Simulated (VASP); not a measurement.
Wanted: the native input for a VASP 6.6.1 run.

* Task: single point
* Functional: PBE
* Potentials or basis: VASP PAW PBE potentials, release 64 (Au)
* Cutoff: 500 eV
* k mesh: 18 × 18 × 10
* Occupations: fermi-dirac, width 0.05 eV
* Spin: no spin polarisation
* Dipole correction: no
* Further INCAR settings: ALGO = Normal; EDIFF = 1e-06; NBANDS = 18

The structure of Au lies in POSCAR:

```
Au
1.0
    2.9000000000      0.0000000000      0.0000000000
   -1.4500000000      2.5114736710      0.0000000000
    0.0000000000      0.0000000000      4.7336000000
Au
2
Direct
    0.3333333333      0.6666666667      0.7500000000
    0.6666666667      0.3333333333      0.2500000000
```

This isn't the form of Au at room conditions, which is fcc.

This cell differs from its parent crystal: z stretched by -3 %, then relaxed in part.

The input as run:

INCAR

```
ALGO     = Normal         # electronic algorithm
EDIFF    = 1E-6           # SCF threshold, eV
ENCUT    = 500            # plane-wave cutoff, eV
GGA      = PE             # functional
GGA_COMPAT= F            
ISIF     = 2              # what is computed and relaxed
ISMEAR   = -1             # smearing method
LASPH    = T              # aspherical terms in the spheres
LCHARG   = F              # write CHGCAR
LREAL    = F              # projectors in reciprocal space
LWAVE    = F              # write WAVECAR
NBANDS   = 18             # bands
NELM     = 120            # most SCF steps
PREC     = Accurate       # precision mode
SIGMA    = 0.05           # smearing width, eV
```

KPOINTS

```
k-points
0
Gamma
  18 18 10
```

Potentials or basis: VASP PAW PBE potentials, release 64 (Au).

Run with:

```sh
$ cat potpaw_PBE.64/Au/POTCAR > POTCAR
$ mpirun -np 1 vasp_std > vasp.out
```

Results of the run:

```json
{
 "Pressure": "6.5 GPa",
 "Band gap on the k mesh": "zero (bands 11 and 12 overlap by 6.85 eV)"
}
```

Caveat: the cell differs from its parent crystal (z stretched by -3 %, then relaxed in part); the cell stands under pressure; spin-orbit coupling is left out, which moves the levels of the heavy elements.

It took 52 s on 1 thread of Intel Xeon 8259CL, with other jobs on the host, peak memory 0.23 GiB.
